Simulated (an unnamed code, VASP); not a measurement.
# TaN in VASP and in the unnamed code

File INCAR:

```
PREC = Accurate ; ENCUT = 700
EDIFF = 1E-6 ; ISMEAR = 0
SIGMA = 0.05 ; LREAL = F
LASPH = T ; NELM = 200
ALGO = Normal ; ISIF = 2
LWAVE = F ; LCHARG = F
ISPIN = 2 ; MAGMOM = 2 2 2 0 0 0
LORBIT = 11 ; LMAXMIX = 4
LDAU = T ; LDAUTYPE = 2
LDAUL = 2 -1 ; LDAUU = 4 0
LDAUJ = 0 0 ; LDAUPRINT = 1
GGA = CA ; NBANDS = 40
GGA_COMPAT = F
```

KPOINTS

```
regular mesh
0
Gamma
  4 4 7
```

File POSCAR:

```
TaN
1.0
    5.1850002000      0.0000000000      0.0000000000
   -2.5925001000      4.4903418900      0.0000000000
    0.0000000000      0.0000000000      2.9080005300
Ta N
3 3
Direct
    0.0000000000      0.0000000000      0.0000000000
    0.3333333333      0.6666666667      0.5000000000
    0.6666666667      0.3333333333      0.5000000000
    0.5000000000      0.0000000000      0.0000000000
    0.5000000000      0.5000000000      0.0000000000
    0.0000000000      0.5000000000      0.0000000000
```

Input for the unnamed code:

```yaml
crystal:
  lattice:
    - [5.1850002, 0.0, 0.0]
    - [-2.5925001, 4.49034189, 0.0]
    - [0.0, 0.0, 2.90800053]
  atoms:
    - { symbol: Ta, position: [0.0, 0.0, 0.0], spin: 2.0 }
    - { symbol: Ta, position: [0.3333333333, 0.6666666667, 0.5], spin: 2.0 }
    - { symbol: Ta, position: [0.6666666667, 0.3333333333, 0.5], spin: 2.0 }
    - { symbol: "N", position: [0.5, 0.0, 0.0] }
    - { symbol: "N", position: [0.5, 0.5, 0.0] }
    - { symbol: "N", position: [0.0, 0.5, 0.0] }
basis:
  ecutwfc: 420
  ecutrho_ratio: 4
kpoints:
  mp_grid: { grid: [4, 4, 7] }
hamiltonian:
  xc: lda
  hubbard:
    sites:
      - { site: 0, l: d, u_eff: 4.0 }
      - { site: 1, l: d, u_eff: 4.0 }
      - { site: 2, l: d, u_eff: 4.0 }
scf:
  occupations: { method: gaussian, width: 0.05 }
output:
  forces: true
  stress: true
  eigenvalues: true
  populations: true
  hubbard: { sites: [{ site: 0, l: d }, { site: 1, l: d }, { site: 2, l: d }] }
magnetization:
  spin_polarized: true
```

Alike in both runs: task single point; functional LDA; k mesh 4 × 4 × 7; occupations gaussian, width 0.05 eV; collinear spin; Hubbard terms Ta d U = 4.0 eV.

```csv
,VASP,unnamed code
version,VASP 6.6.1,unnamed code
potentials or method,"VASP PAW LDA potentials, release 64 (Ta_sv_GW, N)","scalar-relativistic, plane waves, PAW"
plane-wave cutoff (eV),700,420
valence electrons in the cell,54,54
```

```tsv
	VASP	unnamed code	unnamed code less VASP
gap on the k mesh at the Fermi level (eV)	none	none	-
pressure (GPa)	8.6	-1.2	-9.82
traceless stress, the component that is largest in VASP (GPa)	1.17	-3.45	-4.618
net moment per atom (μB)	0.00	0.00	0.000
```

LDA's correlation is that of Perdew and Zunger in VASP and of Perdew and Wang (1992) in the unnamed code. The programs project onto different local orbitals, so the same U acts differently, and such runs can settle in different states. A gap of «none» marks a metal or a gap that the smearing closes. The unnamed code's warnings: filled band counts differ across k points, seeded moment not kept.

Spin-orbit coupling is off throughout.

How long it took:

- unnamed code: 19 s of wall time on 4 threads of an Arm Neoverse N1, started by `dft run input.yaml --threads 4 --pin off --max-ram 6144MiB --backend cpu --events-out ev --progress --plain --runs-dir out`.

Each run was timed once on a host shared with other jobs, which can slow it. A run may also have computed things that aren't shown. The unnamed code was a development build.
